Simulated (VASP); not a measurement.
# Fe (P6_3/mmc) in VASP: electric field gradients with PBE

Aim: the electric field gradients of Fe with PBE.

Everything below comes from runs of VASP 6.6.1. Logs are shortened: lines on timing, memory, paths and dates and some standing lists are left out, and cuts for length are marked.

### Step 1. The cell of the first run

Symmetry: P6_3/mmc, No. 194, hexagonal system. The conventional cell has a = 2.434 Å, b = 2.434 Å, c = 3.804 Å, α = 90.00°, β = 90.00°, γ = 120.00°. Within 3.1 Å of Fe (site symmetry -6m2) lie 12 Fe at 2.36 to 2.43 Å.

This isn't the form of Fe at room conditions, which is bcc.

### Step 2. Electric field gradients, PBE (zz strain of -1 %)

The input, INCAR:

```
ALGO = Normal
EDIFF = 1E-8
ENCUT = 510
GGA = PE
GGA_COMPAT = False
ISIF = 2
ISMEAR = -1
LASPH = True
LCHARG = False
LEFG = True
LREAL = False
LWAVE = False
NBANDS = 23
NELM = 120
PREC = Accurate
SIGMA = 0.08
```

The input, KPOINTS:

```
k-points
0
Gamma
  17 17 10
```

The input, POSCAR:

```
Fe
1.0
    2.4341575853      0.0000000000      0.0000000000
   -1.2170787927      2.1080423057      0.0000000000
    0.0000000000      0.0000000000      3.8035151253
Fe
2
Direct
    0.3333333333      0.6666666667      0.2500000000
    0.6666666667      0.3333333333      0.7500000000
```

Potentials or basis: VASP PAW PBE potentials, release 64 (Fe_sv).

Launch:

```sh
> cat potpaw_PBE.64/Fe_sv/POTCAR > POTCAR
> mpirun -np 1 vasp_std > vasp.out
```

OUTCAR:

```text
EDIFF = 1E-8
   ENCUT = 510
   GGA = PE
   ISIF = 2
   ISMEAR = -1
   LASPH = True
   LREAL = False
   NELM = 120
   PREC = Accurate

 ion  position               nearest neighbor table
   1  0.333  0.667  0.250-   2 2.36   2 2.36   2 2.36   2 2.36   2 2.36   2 2.36
   2  0.667  0.333  0.750-   1 2.36   1 2.36   1 2.36   1 2.36   1 2.36   1 2.36

  LATTYP: Found a hexagonal cell.
 ALAT       =     2.4341575853
 C/A-ratio  =     1.5625591163

  Lattice vectors:

 A1 = (   2.4341575853,   0.0000000000,   0.0000000000)
 A2 = (  -1.2170787927,   2.1080423057,   0.0000000000)
 A3 = (   0.0000000000,   0.0000000000,   3.8035151253)

Analysis of symmetry for initial positions (statically):
=====================================================================
 Subroutine PRICEL returns:
 Original cell was already a primitive cell.

 Routine SETGRP: Setting up the symmetry group for a
 hexagonal supercell.

 Subroutine GETGRP returns: Found 24 space group operations
 (whereof 12 operations were pure point group operations)
 out of a pool of 24 trial point group operations.

The static configuration has the point symmetry D_3d.
 The point group associated with its full space group is D_6h.

Analysis of symmetry for dynamics (positions and initial velocities):
=====================================================================
 Subroutine PRICEL returns:
 Original cell was already a primitive cell.

 Routine SETGRP: Setting up the symmetry group for a
 hexagonal supercell.

 Subroutine GETGRP returns: Found 24 space group operations
 (whereof 12 operations were pure point group operations)
 out of a pool of 24 trial point group operations.

The dynamic configuration has the point symmetry D_3d.
 The point group associated with its full space group is D_6h.

 Subroutine INISYM returns: Found 24 space group operations
 (whereof 12 operations are pure point group operations),
 and found     1 'primitive' translations

----------------------------------------------------------------------------------------

                                     Primitive cell

  volume of cell :      19.5170

  direct lattice vectors                    reciprocal lattice vectors
     2.434157585  0.000000000  0.000000000     0.410819746  0.237186891  0.000000000
    -1.217078793  2.108042306  0.000000000     0.000000000  0.474373781  0.000000000
     0.000000000  0.000000000  3.803515125     0.000000000  0.000000000  0.262914690

  length of vectors
     2.434157585  2.434157585  3.803515125     0.474373781  0.474373781  0.262914690

  position of ions in fractional coordinates (direct lattice)
     0.333333333  0.666666667  0.250000000
     0.666666667  0.333333333  0.750000000

  ion indices of the primitive-cell ions
   primitive index   ion index
                 1           1
                 2           2

----------------------------------------------------------------------------------------

 KPOINTS: k-points

Automatic generation of k-mesh.
 Grid dimensions read from file:
 generate k-points for:   17   17   10

 Generating k-lattice:

  Cartesian coordinates                     Fractional coordinates (reciprocal lattice)
     0.024165867  0.013952170  0.000000000     0.058823529  0.000000000  0.000000000
     0.000000000  0.027904340  0.000000000     0.000000000  0.058823529  0.000000000
     0.000000000  0.000000000  0.026291469     0.000000000  0.000000000  0.100000000

  Length of vectors
     0.027904340  0.027904340  0.026291469

  Shift w.r.t. Gamma in fractional coordinates (k-lattice)
     0.000000000  0.000000000  0.000000000

 Subroutine IBZKPT returns following result:
 ===========================================

 Found    198 irreducible k-points:

 Following reciprocal coordinates:
            Coordinates               Weight
  0.000000  0.000000  0.000000      1.000000
  0.058824  0.000000  0.000000      6.000000
  0.117647 -0.000000  0.000000      6.000000
  0.176471 -0.000000  0.000000      6.000000
  0.235294 -0.000000  0.000000      6.000000
  0.294118 -0.000000  0.000000      6.000000
[... 16 lines left out ...]
  0.411765  0.117647  0.000000     12.000000
  0.176471  0.176471  0.000000      6.000000
 [... further k-points ...]
   k-points           NKPTS =    198   k-points in BZ     NKDIM =    198   number of bands    NBANDS=     23
   number of dos      NEDOS =    301   number of ions     NIONS =      2
   total plane-waves  NPLWV =   9072
   dimension x,y,z NGX =    18 NGY =   18 NGZ =   28
   dimension x,y,z NGXF=    36 NGYF=   36 NGZF=   56
   ions per type =               2
   NGX,Y,Z   is equivalent  to a cutoff of  12.29, 12.29, 12.24 a.u.
   NGXF,Y,Z  is equivalent  to a cutoff of  24.59, 24.59, 24.48 a.u.
 SYSTEM =  unknown system
   PREC   = accura    normal or accurate (medium, high low for compatibility)
   ISTART =      0    job   : 0-new  1-cont  2-samecut
   ICHARG =      2    charge: 1-file 2-atom 10-const
   ISPIN  =      1    spin polarized calculation?
   LNONCOLLINEAR =      F non collinear calculations
   LSORBIT =      F    spin-orbit coupling
   LASPH  =      T    aspherical Exc in radial PAW
   ENCUT  =  510.0 eV  37.48 Ry    6.12 a.u.   4.48  4.48  7.00*2*pi/ulx,y,z
   NELM   =    120;   NELMIN=  2; NELMDL= -5     # of ELM steps
   EDIFF  = 0.1E-07   stopping-criterion for ELM
   LREAL  =      F    real-space projection
   EDIFFG = 0.1E-06   stopping-criterion for IOM
   NSW    =      0    number of steps for IOM
   IBRION =     -1    ionic relax: 0-MD 1-quasi-New 2-CG
   NFREE  =      0    steps in history (QN), initial steepest desc. (CG)
   ISIF   =      2    stress and relaxation
   ISYM   =      2    0-nonsym 1-usesym 2-fastsym
   POTIM  = 0.5000    time-step for ionic-motion
   TEBEG  =    0.0;   TEEND  =   0.0 temperature during run
   PSTRESS=    0.0 pullay stress
   NELECT =      32.0000    total number of electrons
   NUPDOWN=      -1.0000    fix difference up-down
   EMIN   =  10.00;   EMAX   =-10.00  energy-range for DOS
   EFERMI =   0.00;   METHOD = LEGACY
   ISMEAR =    -1;   SIGMA  =   0.08  broadening in eV -4-tet -1-fermi 0-gaus
   EFERMI_NEDOS =   21; number of points for ismear=-14 and -15
   IALGO  =     38    algorithm
   IMIX   =      4    mixing-type and parameters
     AMIX     =   0.40;   BMIX     =  1.00
     AMIX_MAG =   1.60;   BMIX_MAG =  1.00
  volume/ion in A,a.u.               =       9.76        65.85
  Fermi-wavevector in a.u.,A,eV,Ry     =   1.930429  3.647981 50.702859  3.726555
  Thomas-Fermi vector in A             =   2.962653
   LORBIT       =      0    0 simple, 1 ext, 2 COOP (PROOUT), +10 PAW based schemes
   GGA     = PE    functional components
   LHFCALC =     F    Hartree Fock is set to
   AEXX    =    0.0000 exact exchange contribution
   IVDW    =     0    specifies the selected vdW correction
   LEPSILON=     F    determine dielectric tensor
   LRPA    =     F    only Hartree local field effects (RPA)
 non-spin polarized calculation
  energy-cutoff  :      510.00
  volume of cell :       19.52
 maximum number of plane-waves:       537
 NGX is ok and might be reduce to    18
   NGX =  9   NGY =  9   NGZ = 15

 number of electron      32.0000056 magnetization

 Free energy of the ion-electron system (eV)
  ---------------------------------------------------
  ext. energy  EPLUGINS =         0.00000000
  ---------------------------------------------------
  free energy    TOTEN  =       -16.54114162 eV

  energy without entropy =      -16.48948710  energy(sigma->0) =      -16.51531436

 E-fermi :  14.7460     XC(G=0): -14.7238

 val. band max:       14.7383899606   @ k =   0.3529   0.2353   0.3000
 cond. band min:      14.7566775916   @ k =   0.2353   0.2353   0.1000
 fundamental gap:      0.0182876310
 Fermi energy:        14.7459794887

 k-point     1 :       0.0000    0.0000    0.0000
  band No.  band energies     occupation
      1     -72.5926      2.00000
      2     -72.4241      2.00000
      3     -38.9784      2.00000
      4     -38.3467      2.00000
      5     -38.3467      2.00000
      6     -38.2281      2.00000
[... 15 lines left out ...]
     22      36.2918      0.00000
     23      40.0874      0.00000
[... 575 lines left out ...]
      1     -72.5080      2.00000
      2     -72.4019      2.00000
      3     -38.7882      2.00000
      4     -38.5997      2.00000
      5     -38.5929      2.00000
      6     -38.4226      2.00000
[... 15 lines left out ...]
     22      28.3687      0.00000
     23      29.1725      0.00000

 [... further k-points ...]

------------------------ aborting loop because EDIFF is reached ----------------------------------------

  FORCE on cell =-STRESS in cart. coord.  units (eV):
  Direction    XX          YY          ZZ          XY          YZ          ZX
  --------------------------------------------------------------------------------------
  -------------------------------------------------------------------------------------
  Total        1.0441364      1.0441364      1.8618234     -0.0000000     -0.0000000      0.0000000
  in kB       85.7145730     85.7145730    152.8396012     -0.0000000     -0.0000000      0.0000000
  external PRESSURE =     108.0895824 kB  Pullay stress =       0.0000000 kB

 VOLUME and BASIS-vectors are now :
 -----------------------------------------------------------------------------
  energy-cutoff  :      510.00
  volume of cell :       19.52
      direct lattice vectors                 reciprocal lattice vectors
     2.434157585  0.000000000  0.000000000     0.410819746  0.237186891  0.000000000
    -1.217078793  2.108042306  0.000000000     0.000000000  0.474373781  0.000000000
     0.000000000  0.000000000  3.803515125     0.000000000  0.000000000  0.262914690

 POSITION                                       TOTAL-FORCE (eV/Angst)
 -----------------------------------------------------------------------------------
     -0.00000      1.40536      0.95088        -0.000000      0.000000      0.000000
      1.21708      0.70268      2.85264         0.000000     -0.000000      0.000000
 -----------------------------------------------------------------------------------
    total drift:                               -0.000000      0.000000     -0.000000

  FREE ENERGIE OF THE ION-ELECTRON SYSTEM (eV)
  ---------------------------------------------------
  free  energy   TOTEN  =       -16.5411416203 eV

  energy  without entropy=      -16.4894870956  energy(sigma->0) =      -16.51531436

 Electric field gradients (V/A^2)
---------------------------------------------------------------------
 ion       V_xx      V_yy      V_zz      V_xy      V_xz      V_yz
---------------------------------------------------------------------
   1       3.515     3.502    -7.017    -0.012     0.000    -0.000
   2       3.515     3.502    -7.017    -0.012    -0.000     0.000
---------------------------------------------------------------------

 Electric field gradients after diagonalization (V/A^2)
 (convention: |V_zz| > |V_xx| > |V_yy|)
----------------------------------------------------------------------
 ion       V_xx      V_yy      V_zz     asymmetry (V_yy - V_xx)/ V_zz
----------------------------------------------------------------------
   1       3.522     3.495    -7.017       0.004
   2       3.522     3.495    -7.017       0.004
----------------------------------------------------------------------

           NMR quadrupolar parameters

 Cq : quadrupolar parameter    Cq=e*Q*V_zz/h
 eta: asymmetry parameters     (V_yy - V_xx)/ V_zz
 Q  : nuclear electric quadrupole moment in mb (millibarn)
----------------------------------------------------------------------
 ion       Cq(MHz)       eta       Q (mb)
----------------------------------------------------------------------
   1      -0.017       0.004       1.000
   2      -0.017       0.004       1.000
----------------------------------------------------------------------
```

Run time: 46 s. Hardware: 1 thread of Intel Xeon 6975P-C (Granite Rapids), shared host; peak memory 0.18 GiB.

What came out:

```yaml
Free_energy: -16.5411 eV
Pressure: 10.8 GPa
Band_gap_on_the_k_mesh: zero (bands 16 and 17 overlap by 1.92 eV)
Largest_electric_field_gradient_by_atom: Fe -7.0 V/Å²
```

Stress tensor (GPa, compression positive):
```
 8.57  0.00  0.00
 0.00  8.57  0.00
 0.00  0.00 15.28
```

Electric field gradients, principal values (V/Å²):
| atom | least | middle | greatest (by size) |
| --- | --- | --- | --- |
| 1 Fe | 3.495 | 3.522 | -7.017 |
| 2 Fe | 3.495 | 3.522 | -7.017 |

Caveat: the cell differs from its parent crystal (zz strain of -1 %); the stress differs along the axes, from 9 to 15 GPa; without QUAD_EFG the Cq values of the log hold for a quadrupole moment of 1 mb, not for the nuclei; the run has no spin polarisation.
